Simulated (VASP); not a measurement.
**Ta: single point with RPBE**

The system is Ta.

```
Ta
1.0
    -1.66872    1.66872    1.66872
     1.66872   -1.66872    1.66872
     1.66872    1.66872   -1.66872
Ta
1
Direct
  0.00000 0.00000 0.00000
```

```json
{
  "Program": "VASP 6.6.1",
  "Task": "single point",
  "Functional": "RPBE",
  "Potentials or basis": "VASP PAW PBE potentials, release 64 (Ta_pv)",
  "Cutoff": "500 eV",
  "k mesh": "12 × 12 × 12",
  "Occupations": "gaussian, width 0.1 eV",
  "Spin": "no spin polarisation",
  "Dipole correction": "no",
  "Further INCAR settings": "ALGO = Normal; EDIFF = 1e-06; NBANDS = 12"
}
```

* Pressure: 0.0 GPa
* Band gap on the k mesh: zero (an odd number of electrons rules out a gap without spin polarisation)

Levels at points of the mesh, in eV from the Fermi level:
```csv
k point,band 4,band 5,band 6,band 7,band 8,band 9
"(0.00, 0.00, 0.00)",-7.77,0.78,0.78,0.78,3.95,3.95
"(0.50, 0.00, 0.00)",-4.20,-1.41,1.44,3.81,4.81,7.53
"(0.50, 0.50, 0.50)",-3.58,-3.58,6.62,6.62,6.62,8.38
```

It took 18 s on 1 thread of Intel Xeon 8481C, on a shared host, peak memory 0.15 GiB.

Caveat: the PAW data sets were made with another functional, which shifts forces and pressure a little; spin-orbit coupling is left out, which moves the levels of the heavy elements.
